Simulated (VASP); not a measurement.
# MnS (P6_3mc) in VASP: single point with PBE+U

Aim: the single point of MnS with PBE+U.

Everything below comes from runs of VASP 6.6.1. Logs are shortened: lines on timing, memory, paths and dates and some standing lists are left out, and cuts for length are marked.

### Step 1. The cell of the first run

Symmetry: P6_3mc, No. 186, hexagonal system. The conventional cell has a = 3.976 Å, b = 3.976 Å, c = 6.432 Å, α = 90.00°, β = 90.00°, γ = 120.00°. Mn (site symmetry 3m) has 4 S at 2.41 to 2.48 Å within 3.2 Å. Within 3.2 Å of S (site symmetry 3m) lie 4 Mn at 2.41 to 2.48 Å.

### Step 2. Single point, PBE+U, collinear spin, antiferromagnetic start

INCAR reads:

```
PREC     = Accurate       # precision mode
ENCUT    = 680            # plane-wave cutoff, eV
EDIFF    = 1E-6           # SCF threshold, eV
ISMEAR   = 0              # smearing method
SIGMA    = 0.05           # smearing width, eV
LREAL    = False          # projectors in reciprocal space
LASPH    = True           # aspherical terms in the spheres
NELM     = 200            # most SCF steps
ALGO     = Normal         # electronic algorithm
ISIF     = 2              # what is computed and relaxed
LWAVE    = False          # write WAVECAR
LCHARG   = False          # write CHGCAR
ISPIN    = 2              # spin polarisation
MAGMOM   = 4.69 -4.69 -0.03 0.03 # initial moments
LORBIT   = 11             # projections on sites
LMAXMIX  = 4              # l up to which the mixer works
LDAU     = True           # DFT+U
LDAUTYPE = 1            
LDAUL    = 2 -1           # shell
LDAUU    = 4 0            # U, eV
LDAUJ    = 0.9 0        
LDAUPRINT= 1            
GGA      = PE             # functional
NBANDS   = 33             # bands
GGA_COMPAT= False
```

KPOINTS reads:

```
Automatic mesh
0
Gamma
  6 6 3
```

POSCAR reads:

```
MnS
1.0
    3.9760016100      0.0000000000      0.0000000000
   -1.9880008000      3.4433184000      0.0000000000
    0.0000000000      0.0000000000      6.4320005000
Mn S
2 2
Direct
    0.3333333333      0.6666666667      0.0000000000
    0.6666666667      0.3333333333      0.5000000000
    0.3333333333      0.6666666667      0.3850000000
    0.6666666667      0.3333333333      0.8850000000
```

Potentials or basis: VASP PAW PBE potentials, release 64 (Mn_sv, S).

Command:

```console
cat potpaw_PBE.64/Mn_sv/POTCAR potpaw_PBE.64/S/POTCAR > POTCAR
mpirun -np 1 vasp_std > vasp.out
```

OUTCAR:

```text
PREC = Accurate
   ENCUT = 680
   EDIFF = 1E-6
   ISMEAR = 0
   LREAL = False
   LASPH = True
   NELM = 200
   ISIF = 2
   ISPIN = 2
   LORBIT = 11
   GGA = PE

 ion  position               nearest neighbor table
   1  0.333  0.667  0.000-   4 2.41   4 2.41   4 2.41   3 2.48
   2  0.667  0.333  0.500-   3 2.41   3 2.41   3 2.41   4 2.48
   3  0.333  0.667  0.385-   2 2.41   2 2.41   2 2.41   1 2.48
   4  0.667  0.333  0.885-   1 2.41   1 2.41   1 2.41   2 2.48

  LATTYP: Found a hexagonal cell.
 ALAT       =     3.9760016100
 C/A-ratio  =     1.6177057081

  Lattice vectors:

 A1 = (   3.9760016100,   0.0000000000,   0.0000000000)
 A2 = (  -1.9880008000,   3.4433184000,   0.0000000000)
 A3 = (   0.0000000000,   0.0000000000,   6.4320005000)

Analysis of symmetry for initial positions (statically):
=====================================================================
 Subroutine PRICEL returns:
 Original cell was already a primitive cell.

 Routine SETGRP: Setting up the symmetry group for a
 hexagonal supercell.

 Subroutine GETGRP returns: Found 12 space group operations
 (whereof  6 operations were pure point group operations)
 out of a pool of 24 trial point group operations.

The static configuration has the point symmetry C_3v.
 The point group associated with its full space group is C_6v.

Analysis of symmetry for dynamics (positions and initial velocities):
=====================================================================
 Subroutine PRICEL returns:
 Original cell was already a primitive cell.

 Routine SETGRP: Setting up the symmetry group for a
 hexagonal supercell.

 Subroutine GETGRP returns: Found 12 space group operations
 (whereof  6 operations were pure point group operations)
 out of a pool of 24 trial point group operations.

The dynamic configuration has the point symmetry C_3v.
 The point group associated with its full space group is C_6v.

Analysis of structural, dynamic, and magnetic symmetry:
=====================================================================
 Subroutine PRICEL returns:
 Original cell was already a primitive cell.

 Routine SETGRP: Setting up the symmetry group for a
 hexagonal supercell.

 Subroutine GETGRP returns: Found 12 space group operations
 (whereof  6 operations were pure point group operations)
 out of a pool of 24 trial point group operations.

The overall configuration has the point symmetry C_3v.
 The point group associated with its full space group is C_6v.

 Subroutine INISYM returns: Found 12 space group operations
 (whereof  6 operations are pure point group operations),
 and found     1 'primitive' translations

----------------------------------------------------------------------------------------

                                     Primitive cell

  volume of cell :      88.0582

  direct lattice vectors                    reciprocal lattice vectors
     3.976001610  0.000000000  0.000000000     0.251508952  0.145208761  0.000000000
    -1.988000800  3.443318400  0.000000000     0.000000000  0.290417523  0.000000000
     0.000000000  0.000000000  6.432000500     0.000000000  0.000000000  0.155472625

  length of vectors
[... 144 lines left out ...]
  o =  0.0553  v =  0.0000  0.0000  0.0000  0.0000  0.0000  0.6061 -0.3778  0.0000  0.3973 -0.5763      0.0000  0.0000  0.0000  0.0000  0.0000  0.0000  0.0000  0.0000  0.0000  0.0000
  o =  0.0553  v =  0.0000  0.0000  0.0000  0.0000  0.0000  0.5763  0.3973  0.0000  0.3778  0.6061      0.0000  0.0000  0.0000  0.0000  0.0000  0.0000  0.0000  0.0000  0.0000  0.0000
  o =  0.0607  v =  0.0000  0.0000  0.0000  0.0000  0.0000 -0.0000  0.0000  1.0000 -0.0000  0.0000      0.0000  0.0000  0.0000  0.0000  0.0000  0.0000  0.0000  0.0000  0.0000  0.0000
  o =  0.8943  v = -0.0000 -0.0000 -1.0000  0.0000  0.0000  0.0000  0.0000  0.0000  0.0000  0.0000      0.0000  0.0000  0.0000  0.0000  0.0000  0.0000  0.0000  0.0000  0.0000  0.0000
  o =  0.8946  v =  0.0662  0.6862 -0.0000 -0.7217 -0.0629  0.0000  0.0000  0.0000  0.0000  0.0000      0.0000  0.0000  0.0000  0.0000  0.0000  0.0000  0.0000  0.0000  0.0000  0.0000
  o =  0.8946  v = -0.0629  0.7217  0.0000  0.6862 -0.0662  0.0000  0.0000  0.0000  0.0000  0.0000      0.0000  0.0000  0.0000  0.0000  0.0000  0.0000  0.0000  0.0000  0.0000  0.0000
  o =  0.8958  v =  0.7217 -0.0629 -0.0000  0.0662 -0.6862  0.0000  0.0000  0.0000  0.0000  0.0000      0.0000  0.0000  0.0000  0.0000  0.0000  0.0000  0.0000  0.0000  0.0000  0.0000
  o =  0.8958  v = -0.6862 -0.0662  0.0000 -0.0629 -0.7217  0.0000  0.0000  0.0000  0.0000  0.0000      0.0000  0.0000  0.0000  0.0000  0.0000  0.0000  0.0000  0.0000  0.0000  0.0000

atom =   2  type =  1  l = 2

 onsite density matrix

spin component  1

  0.0443  0.0000 -0.0000 -0.0168  0.0000
  0.0000  0.0297 -0.0000  0.0000 -0.0168
 -0.0000 -0.0000  0.0607  0.0000  0.0000
 -0.0168  0.0000  0.0000  0.0297 -0.0000
  0.0000 -0.0168  0.0000 -0.0000  0.0443

spin component  2

  0.8958  0.0000 -0.0000 -0.0001 -0.0000
  0.0000  0.8947 -0.0000  0.0000 -0.0001
 -0.0000 -0.0000  0.8943  0.0000  0.0000
 -0.0001  0.0000  0.0000  0.8947 -0.0000
 -0.0000 -0.0001  0.0000 -0.0000  0.8958

 occupancies and eigenvectors

  o =  0.0187  v =  0.3973 -0.5763  0.0000  0.6061 -0.3777  0.0000  0.0000  0.0000  0.0000  0.0000      0.0000  0.0000  0.0000  0.0000  0.0000  0.0000  0.0000  0.0000  0.0000  0.0000
  o =  0.0187  v =  0.3777  0.6061  0.0000  0.5763  0.3973  0.0000  0.0000  0.0000  0.0000  0.0000      0.0000  0.0000  0.0000  0.0000  0.0000  0.0000  0.0000  0.0000  0.0000  0.0000
  o =  0.0553  v =  0.6061  0.3777  0.0000 -0.3973 -0.5763  0.0000  0.0000  0.0000  0.0000  0.0000      0.0000  0.0000  0.0000  0.0000  0.0000  0.0000  0.0000  0.0000  0.0000  0.0000
  o =  0.0553  v =  0.5763 -0.3973  0.0000 -0.3777  0.6061  0.0000  0.0000  0.0000  0.0000  0.0000      0.0000  0.0000  0.0000  0.0000  0.0000  0.0000  0.0000  0.0000  0.0000  0.0000
  o =  0.0607  v = -0.0000 -0.0000  1.0000  0.0000  0.0000  0.0000  0.0000  0.0000  0.0000  0.0000      0.0000  0.0000  0.0000  0.0000  0.0000  0.0000  0.0000  0.0000  0.0000  0.0000
  o =  0.8943  v =  0.0000  0.0000  0.0000  0.0000  0.0000 -0.0000  0.0000 -1.0000 -0.0000  0.0000      0.0000  0.0000  0.0000  0.0000  0.0000  0.0000  0.0000  0.0000  0.0000  0.0000
  o =  0.8946  v =  0.0000  0.0000  0.0000  0.0000  0.0000  0.0662 -0.6862 -0.0000  0.7217 -0.0629      0.0000  0.0000  0.0000  0.0000  0.0000  0.0000  0.0000  0.0000  0.0000  0.0000
  o =  0.8946  v =  0.0000  0.0000  0.0000  0.0000  0.0000 -0.0629 -0.7217  0.0000 -0.6862 -0.0662      0.0000  0.0000  0.0000  0.0000  0.0000  0.0000  0.0000  0.0000  0.0000  0.0000
  o =  0.8958  v =  0.0000  0.0000  0.0000  0.0000  0.0000  0.7217  0.0629 -0.0000 -0.0662 -0.6862      0.0000  0.0000  0.0000  0.0000  0.0000  0.0000  0.0000  0.0000  0.0000  0.0000
  o =  0.8958  v =  0.0000  0.0000  0.0000  0.0000  0.0000 -0.6862  0.0662  0.0000  0.0629 -0.7217      0.0000  0.0000  0.0000  0.0000  0.0000  0.0000  0.0000  0.0000  0.0000  0.0000

 number of electron      41.9999974 magnetization      -0.0000000

 Free energy of the ion-electron system (eV)
  ---------------------------------------------------
  ext. energy  EPLUGINS =         0.00000000
  ---------------------------------------------------
  free energy    TOTEN  =       -26.26717643 eV

  energy without entropy =      -26.26717643  energy(sigma->0) =      -26.26717643

 E-fermi :   5.0564     XC(G=0):  -9.2981

 val. band max:        4.6722104907   @ k =   0.0000   0.0000   0.0000
 cond. band min:       6.6283684092   @ k =   0.3333   0.3333   0.3333
 fundamental gap:      1.9561579185
 Fermi energy:         5.0564425013

 spin component 1

 k-point     1 :       0.0000    0.0000    0.0000
  band No.  band energies     occupation
      1     -76.6433      1.00000
      2     -71.7993      1.00000
      3     -45.3925      1.00000
      4     -45.3925      1.00000
      5     -45.3907      1.00000
      6     -40.6390      1.00000
[... 493 lines left out ...]
     32      12.8140      0.00000
     33      14.1944      0.00000
 Fermi energy:         5.0564425013

 spin component 2

 k-point     1 :       0.0000    0.0000    0.0000
  band No.  band energies     occupation
      1     -76.6433      1.00000
      2     -71.7993      1.00000
      3     -45.3925      1.00000
      4     -45.3925      1.00000
      5     -45.3907      1.00000
      6     -40.6390      1.00000
[... 493 lines left out ...]
     32      12.8140      0.00000
     33      14.1901      0.00000

------------------------ aborting loop because EDIFF is reached ----------------------------------------

  FORCE on cell =-STRESS in cart. coord.  units (eV):
  Direction    XX          YY          ZZ          XY          YZ          ZX
  --------------------------------------------------------------------------------------
  -------------------------------------------------------------------------------------
  Total        2.0240196      2.0240196     -0.2003968      0.0000000     -0.0000000      0.0000000
  in kB       36.8260807     36.8260808     -3.6461252      0.0000001     -0.0000000      0.0000000
  external PRESSURE =      23.3353454 kB  Pullay stress =       0.0000000 kB

 VOLUME and BASIS-vectors are now :
 -----------------------------------------------------------------------------
  energy-cutoff  :      680.00
  volume of cell :       88.06
      direct lattice vectors                 reciprocal lattice vectors
     3.976001610  0.000000000  0.000000000     0.251508952  0.145208761  0.000000000
    -1.988000800  3.443318400  0.000000000     0.000000000  0.290417523  0.000000000
     0.000000000  0.000000000  6.432000500     0.000000000  0.000000000  0.155472625

 POSITION                                       TOTAL-FORCE (eV/Angst)
 -----------------------------------------------------------------------------------
      0.00000      2.29555      0.00000        -0.000000      0.000000      0.385565
      1.98800      1.14777      3.21600         0.000000     -0.000000      0.385565
      0.00000      2.29555      2.47632         0.000000     -0.000000     -0.385565
      1.98800      1.14777      5.69232         0.000000      0.000000     -0.385565
 -----------------------------------------------------------------------------------
    total drift:                               -0.000001      0.000000      0.000199

  FREE ENERGIE OF THE ION-ELECTRON SYSTEM (eV)
  ---------------------------------------------------
  free  energy   TOTEN  =       -26.2671764313 eV

  energy  without entropy=      -26.2671764313  energy(sigma->0) =      -26.26717643

 total charge

# of ion       s       p       d       tot
------------------------------------------
    1        2.153   6.024   4.662  12.838
    2        2.153   6.024   4.662  12.838
    3        1.311   2.477   0.000   3.788
    4        1.311   2.477   0.000   3.788
--------------------------------------------------
tot          6.928  17.001   9.323  33.252

 magnetization (x)

# of ion       s       p       d       tot
------------------------------------------
    1        0.027   0.024   4.251   4.303
    2       -0.027  -0.024  -4.251  -4.303
    3       -0.003  -0.012   0.000  -0.015
    4        0.003   0.012   0.000   0.015
--------------------------------------------------
tot          0.000   0.000   0.000   0.000
```

It took 87 s on 1 thread of Intel Xeon 6975P-C (Granite Rapids), shared host; peak memory 0.33 GiB.

What came out:

- Free energy: -26.2672 eV
- Pressure: 2.3 GPa
- Largest force: 0.386 eV/Å
- Band gap on the k mesh: 1.96 eV (least direct gap 2.16 eV)
- Net moment: 0.00 μB per cell
- Site moments: Mn +4.30, -4.30; S -0.01, +0.01 μB
- Valence electrons inside the program's atomic spheres: Mn 12.84; S 3.79

Forces on the atoms (eV/Å):
```
Mn   0.000  0.000  0.386
Mn   0.000  0.000  0.386
S    0.000  0.000 -0.386
S    0.000  0.000 -0.386
```

Levels at points of the mesh, in eV from the valence-band top:
Spin up:
| k point | band 18 | band 19 | band 20 | band 21 | band 22 | band 23 | band 24 | band 25 |
| --- | --- | --- | --- | --- | --- | --- | --- | --- |
| (0.00, 0.00, 0.00) | -2.34 | -0.79 | 0.00 | 0.00 | 2.16 | 2.86 | 2.86 | 3.40 |
| (0.50, 0.00, 0.00) | -2.73 | -2.52 | -1.72 | -1.13 | 2.17 | 2.69 | 3.05 | 3.21 |
Spin down:
```tsv
k point	band 19	band 20	band 21	band 22	band 23	band 24
(0.00, 0.00, 0.00)	-0.79	0.00	0.00	2.16	2.86	2.86
(0.50, 0.00, 0.00)	-2.52	-1.72	-1.13	2.17	2.69	3.05
```

Eigenvalues of the final occupation matrices:
```tsv
site	spin	trace	eigenvalues
site 1 d	1	4.48	0.89 0.89 0.89 0.90 0.90
site 1 d	2	0.21	0.02 0.02 0.06 0.06 0.06
site 2 d	1	0.21	0.02 0.02 0.06 0.06 0.06
site 2 d	2	4.48	0.89 0.89 0.89 0.90 0.90
```

Caveat: the antiferromagnetic order is the one typed at the start, and another may lie lower.
